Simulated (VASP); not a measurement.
# LiBr: single point with PBE

LiBr:

```
Li Br
1.0
     0.00000    2.75065    2.75065
     2.75065    0.00000    2.75065
     2.75065    2.75065    0.00000
Li Br
1 1
Direct
  0.03259 0.00455 0.99907
  0.49717 0.49961 0.50008
```

| Quantity | Value |
| --- | --- |
| Program | VASP 6.6.1 |
| Task | single point |
| Functional | PBE |
| Potentials or basis | VASP PAW PBE potentials, release 64 (Li_sv, Br) |
| Cutoff | 750 eV |
| k mesh | 3 × 3 × 3 |
| Occupations | gaussian, width 0.01 eV |
| Spin | no spin polarisation |
| Dipole correction | no |
| Further INCAR settings | ALGO = Normal; EDIFF = 1e-06; NBANDS = 12 |

```yaml
Pressure: 1.1 GPa
Largest_force: 0.067 eV/Å
Band_gap_on_the_k_mesh: 4.92 eV
```

Forces in eV/Å, atoms in the order of the input:
```
Li  -0.004 -0.042 -0.052
Br   0.004  0.042  0.052
```

Stress tensor (GPa, compression positive):
```
0.85 0.00 0.00
0.00 1.10 0.00
0.00 0.00 1.20
```

Levels at points of the mesh, in eV from the valence-band top:
| k point | band 2 | band 3 | band 4 | band 5 | band 6 | band 7 | band 8 | band 9 |
| --- | --- | --- | --- | --- | --- | --- | --- | --- |
| (0.00, 0.00, 0.00) | -13.43 | -0.03 | 0.00 | 0.00 | 4.92 | 10.36 | 10.38 | 10.47 |

Run time: 19 s on 1 thread of Intel Xeon 8259CL, on a shared host, peak memory 0.21 GiB.

Caveat: the k points lie up to 0.66 Å⁻¹ apart. Expect the measured gap to be larger: semilocal functionals such as PBE lack the derivative discontinuity.
